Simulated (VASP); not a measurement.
# KF (Fm-3m) in VASP: single point with PBEsol

Aim: the single point of KF with PBEsol.

Program: VASP 6.6.1. These are calculated values, not measurements. Logs are shortened: lines on timing, memory, paths and dates and some standing lists are left out, and cuts for length are marked.

## Step 1: The cell of the first run

Symmetry: Fm-3m, No. 225, cubic system. Conventional cell: a = 5.344 Å, b = 5.344 Å, c = 5.344 Å, α = 90.00°, β = 90.00°, γ = 90.00°. K (site symmetry m-3m) has 6 F at 2.67 Å within 3.5 Å. Within 3.5 Å of F (site symmetry m-3m) lie 6 K at 2.67 Å.

## Step 2: Single point, PBEsol

INCAR reads:

```
SYSTEM = KF
ALGO     = Normal         ! electronic algorithm
EDIFF    = 1E-6           ! SCF threshold, eV
ENCUT    = 600            ! plane-wave cutoff, eV
GGA      = PS             ! functional
GGA_COMPAT= .FALSE.      
ISIF     = 2              ! what is computed and relaxed
ISMEAR   = -1             ! smearing method
LASPH    = .TRUE.         ! aspherical terms in the spheres
LCHARG   = .FALSE.        ! write CHGCAR
LREAL    = .FALSE.        ! projectors in reciprocal space
LWAVE    = .FALSE.        ! write WAVECAR
NBANDS   = 15             ! bands
NELM     = 120            ! most SCF steps
PREC     = Accurate       ! precision mode
SIGMA    = 0.02           ! smearing width, eV
```

KPOINTS reads:

```
k-points
0
G
  5 5 5
  0 0 0
```

POSCAR reads:

```
KF
1.0
    0.0000000000      2.6718500000      2.6718500000
    2.6718500000      0.0000000000      2.6718500000
    2.6718500000      2.6718500000      0.0000000000
K F
1 1
Direct
    0.0000000000      0.0000000000      0.0000000000
    0.5000000000      0.5000000000      0.5000000000
```

Potentials or basis: VASP PAW PBE potentials, release 64 (K_sv, F).

Started as:

```
$ cat potpaw_PBE.64/K_sv/POTCAR potpaw_PBE.64/F/POTCAR > POTCAR
$ mpirun -np 1 vasp_std > vasp.out
```

OUTCAR:

```text
SYSTEM = KF
   EDIFF = 1E-6
   ENCUT = 600
   GGA = PS
   ISIF = 2
   ISMEAR = -1
   LASPH = .TRUE.
   LREAL = .FALSE.
   NELM = 120
   PREC = Accurate

 ion  position               nearest neighbor table
   1  0.000  0.000  0.000-   2 2.67   2 2.67   2 2.67   2 2.67   2 2.67   2 2.67
   2  0.500  0.500  0.500-   1 2.67   1 2.67   1 2.67   1 2.67   1 2.67   1 2.67

  LATTYP: Found a face centered cubic cell.
 ALAT       =     5.3437000000

  Lattice vectors:

 A1 = (   0.0000000000,   2.6718500000,   2.6718500000)
 A2 = (   2.6718500000,   0.0000000000,   2.6718500000)
 A3 = (   2.6718500000,   2.6718500000,   0.0000000000)

Analysis of symmetry for initial positions (statically):
=====================================================================
 Subroutine PRICEL returns:
 Original cell was already a primitive cell.

 Routine SETGRP: Setting up the symmetry group for a
 face centered cubic supercell.

 Subroutine GETGRP returns: Found 48 space group operations
 (whereof 48 operations were pure point group operations)
 out of a pool of 48 trial point group operations.

The static configuration has the point symmetry O_h .

Analysis of symmetry for dynamics (positions and initial velocities):
=====================================================================
 Subroutine PRICEL returns:
 Original cell was already a primitive cell.

 Routine SETGRP: Setting up the symmetry group for a
 face centered cubic supercell.

 Subroutine GETGRP returns: Found 48 space group operations
 (whereof 48 operations were pure point group operations)
 out of a pool of 48 trial point group operations.

The dynamic configuration has the point symmetry O_h .

 Subroutine INISYM returns: Found 48 space group operations
 (whereof 48 operations are pure point group operations),
 and found     1 'primitive' translations

----------------------------------------------------------------------------------------

                                     Primitive cell

  volume of cell :      38.1475

  direct lattice vectors                    reciprocal lattice vectors
     0.000000000  2.671850000  2.671850000    -0.187136254  0.187136254  0.187136254
     2.671850000  0.000000000  2.671850000     0.187136254 -0.187136254  0.187136254
     2.671850000  2.671850000  0.000000000     0.187136254  0.187136254 -0.187136254

  length of vectors
     3.778566507  3.778566507  3.778566507     0.324129500  0.324129500  0.324129500

  position of ions in fractional coordinates (direct lattice)
[... 74 lines left out ...]
   PSTRESS=    0.0 pullay stress
   NELECT =      16.0000    total number of electrons
   NUPDOWN=      -1.0000    fix difference up-down
   EMIN   =  10.00;   EMAX   =-10.00  energy-range for DOS
   EFERMI =   0.00;   METHOD = LEGACY
   ISMEAR =    -1;   SIGMA  =   0.02  broadening in eV -4-tet -1-fermi 0-gaus
   EFERMI_NEDOS =   21; number of points for ismear=-14 and -15
   IALGO  =     38    algorithm
   IMIX   =      4    mixing-type and parameters
     AMIX     =   0.40;   BMIX     =  1.00
     AMIX_MAG =   1.60;   BMIX_MAG =  1.00
  volume/ion in A,a.u.               =      19.07       128.72
  Fermi-wavevector in a.u.,A,eV,Ry     =   1.225442  2.315750 20.431978  1.501708
  Thomas-Fermi vector in A             =   2.360480
   LORBIT       =      0    0 simple, 1 ext, 2 COOP (PROOUT), +10 PAW based schemes
   GGA     = PS    functional components
   LHFCALC =     F    Hartree Fock is set to
   AEXX    =    0.0000 exact exchange contribution
   IVDW    =     0    specifies the selected vdW correction
   LEPSILON=     F    determine dielectric tensor
   LRPA    =     F    only Hartree local field effects (RPA)
 non-spin polarized calculation
  energy-cutoff  :      600.00
  volume of cell :       38.15
 maximum number of plane-waves:      1295
 NGX is ok and might be reduce to    30
   NGX = 15   NGY = 15   NGZ = 15

 number of electron      15.9999997 magnetization

 Free energy of the ion-electron system (eV)
  ---------------------------------------------------
  ext. energy  EPLUGINS =         0.00000000
  ---------------------------------------------------
  free energy    TOTEN  =        -8.52116811 eV

  energy without entropy =       -8.52116811  energy(sigma->0) =       -8.52116811

 E-fermi :  -2.4302     XC(G=0):  -8.6084

 val. band max:       -2.9093434673   @ k =   0.0000   0.0000   0.0000
 cond. band min:       3.1221701472   @ k =   0.0000   0.0000   0.0000
 fundamental gap:      6.0315136145
 Fermi energy:        -2.4301738662

 k-point     1 :       0.0000    0.0000    0.0000
  band No.  band energies     occupation
      1     -28.8724      2.00000
      2     -21.4389      2.00000
      3     -12.1843      2.00000
      4     -12.1843      2.00000
      5     -12.1843      2.00000
      6      -2.9093      2.00000
      7      -2.9093      2.00000
      8      -2.9093      2.00000
      9       3.1222      0.00000
     10       7.7273      0.00000
     11       7.7273      0.00000
     12       7.7273      0.00000
     13       9.4012      0.00000
     14       9.4012      0.00000
[... 149 lines left out ...]
      2     -21.4874      2.00000
      3     -12.5661      2.00000
      4     -12.5022      2.00000
      5     -12.2757      2.00000
      6      -3.3476      2.00000
      7      -3.1630      2.00000
      8      -3.0471      2.00000
      9       6.3361      0.00000
     10       6.8968      0.00000
     11       8.4053      0.00000
     12      10.5357      0.00000
     13      10.7291      0.00000
     14      11.9341      0.00000
     15      12.7311      0.00000

------------------------ aborting loop because EDIFF is reached ----------------------------------------

  FORCE on cell =-STRESS in cart. coord.  units (eV):
  Direction    XX          YY          ZZ          XY          YZ          ZX
  --------------------------------------------------------------------------------------
  -------------------------------------------------------------------------------------
  Total       -0.1501715     -0.1501715     -0.1501715     -0.0000000     -0.0000000      0.0000000
  in kB       -6.3071331     -6.3071331     -6.3071331     -0.0000000     -0.0000000      0.0000000
  external PRESSURE =      -6.3071331 kB  Pullay stress =       0.0000000 kB

 VOLUME and BASIS-vectors are now :
 -----------------------------------------------------------------------------
  energy-cutoff  :      600.00
  volume of cell :       38.15
      direct lattice vectors                 reciprocal lattice vectors
     0.000000000  2.671850000  2.671850000    -0.187136254  0.187136254  0.187136254
     2.671850000  0.000000000  2.671850000     0.187136254 -0.187136254  0.187136254
     2.671850000  2.671850000  0.000000000     0.187136254  0.187136254 -0.187136254

 POSITION                                       TOTAL-FORCE (eV/Angst)
 -----------------------------------------------------------------------------------
      0.00000      0.00000      0.00000         0.000000     -0.000000      0.000000
      2.67185      2.67185      2.67185        -0.000000      0.000000     -0.000000
 -----------------------------------------------------------------------------------
    total drift:                                0.000000      0.000000      0.000000

  FREE ENERGIE OF THE ION-ELECTRON SYSTEM (eV)
  ---------------------------------------------------
  free  energy   TOTEN  =        -8.5211681052 eV

  energy  without entropy=       -8.5211681052  energy(sigma->0) =       -8.52116811
```

Wall time 12 s (1 thread of AMD EPYC 7R13, shared host); peak memory 0.13 GiB.

Results:

| Item | Value |
| --- | --- |
| Free energy | -8.5212 eV |
| Pressure | -0.6 GPa |
| Band gap on the k mesh | 6.03 eV |

Levels at points of the mesh, in eV from the valence-band top:
| k point | band 6 | band 7 | band 8 | band 9 | band 10 | band 11 |
| --- | --- | --- | --- | --- | --- | --- |
| (0.00, 0.00, 0.00) | 0.00 | 0.00 | 0.00 | 6.03 | 10.64 | 10.64 |

Caveat: the PAW data sets were made with another functional, which shifts forces and pressure a little.
